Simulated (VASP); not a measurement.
A run of VASP 6.6.1 is set up as follows.

Contents of INCAR:

```
SYSTEM = Si
  ALGO = Normal
  EDIFF = 1E-6
  ENCUT = 500
  GGA = PE
  GGA_COMPAT = .FALSE.
  ISIF = 2
  ISMEAR = 0
  LASPH = .TRUE.
  LCHARG = .TRUE.
  LELF = .TRUE.
  LREAL = .FALSE.
  LVHAR = .TRUE.
  LWAVE = .FALSE.
  NBANDS = 11
  NELM = 120
  PREC = Accurate
  SIGMA = 0.02
```

The input KPOINTS:

```
k-points
0
G
  10 10 10
  0 0 0
```

The input POSCAR:

```
Si
1.0
    0.0000000000      2.7348307997      2.7348307997
    2.7348307997      0.0000000000      2.7348307997
    2.7348307997      2.7348307997      0.0000000000
Si
2
Direct
    0.0000000000      0.0000000000      0.0000000000
    0.2500000000      0.2500000000      0.2500000000
```

Potentials or basis: VASP PAW PBE potentials, release 64 (Si).

Run with:

```sh
$ cat potpaw_PBE.64/Si/POTCAR > POTCAR
$ mpirun -np 1 vasp_std > vasp.out
```

(1) Predict the pressure.

(2) Estimate the band gap on the k mesh.

Answers

(1) 0.0 GPa.

(2) 0.62 eV (least direct gap 2.56 eV).

The PBE single point behind this (2 atoms in its input) took 5.5 s of wall time on one MPI rank of Intel Xeon 8481C. The host was shared with other jobs.
